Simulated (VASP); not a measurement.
## GdMn: single point with PBEsol

GdMn:

```
Gd Mn
1.0
     3.44753    0.00000    0.00000
     0.00000    3.44753    0.00000
     0.00000    0.00000    3.44753
Gd Mn
1 1
Direct
  0.00000 0.00000 0.00000
  0.50000 0.50000 0.50000
```

| Property | Result |
| --- | --- |
| Program | VASP 6.6.1 |
| Task | single point |
| Functional | PBEsol |
| Potentials or basis | VASP PAW PBE potentials, release 64 (Gd, Mn_pv) |
| Cutoff | 690 eV |
| k mesh | 10 × 10 × 10 |
| Occupations | gaussian, width 0.05 eV |
| Spin | collinear spin, ferrimagnetic start |
| Starting moments | [7.9, -3.67] μB |

The pressure is 0.1 GPa. The net moment is 4.15 μB per cell and the site moments are Gd +6.99; Mn -3.21 μB. The valence electrons inside the program's atomic spheres are Gd 15.29; Mn 11.58.

Levels at points of the mesh, in eV from the Fermi level:
Spin up:
| k point | band 14 | band 15 | band 16 | band 17 | band 18 | band 19 | band 20 | band 21 | band 22 | band 23 |
| --- | --- | --- | --- | --- | --- | --- | --- | --- | --- | --- |
| (0.00, 0.00, 0.00) | -4.21 | -4.18 | -2.30 | -2.30 | 0.74 | 0.74 | 0.74 | 2.53 | 2.53 | 5.83 |
| (0.50, 0.00, 0.00) | -4.15 | -3.05 | -1.97 | -0.11 | -0.05 | 0.87 | 0.87 | 1.26 | 1.86 | 1.94 |
| (0.50, 0.50, 0.00) | -4.14 | -3.41 | -2.09 | -0.41 | -0.41 | 1.58 | 1.63 | 1.63 | 1.64 | 3.06 |
| (0.50, 0.50, 0.50) | -4.17 | -1.65 | -1.65 | -1.65 | 0.22 | 0.22 | 0.22 | 1.61 | 1.61 | 4.73 |
Spin down:
```csv
k point,band 10,band 11,band 12,band 13,band 14,band 15,band 16,band 17
"(0.00, 0.00, 0.00)",-3.29,-1.97,-1.97,-1.97,1.01,1.01,1.01,1.02
"(0.50, 0.00, 0.00)",-2.55,-2.06,-2.06,-1.90,-0.63,1.09,1.10,1.11
"(0.50, 0.50, 0.00)",-2.50,-2.50,-1.38,-0.73,0.66,0.66,0.99,1.03
"(0.50, 0.50, 0.50)",-2.23,-1.36,-1.36,-1.32,-1.32,-1.32,0.49,1.04
```

Run time: 2.3 min on 4 MPI ranks on Intel(R) Xeon(R) Platinum 8375C CPU @ 2.90GHz (Ice Lake) (shared host), peak memory 0.45 GiB a rank.

Caveat: the PAW data sets were made with another functional, which shifts forces and pressure a little; spin-orbit coupling is left out, which moves the levels of the heavy elements; semilocal functionals describe open f shells poorly, which spoils levels, moments and volumes. The state reached can hang on the start; a lower one may exist.
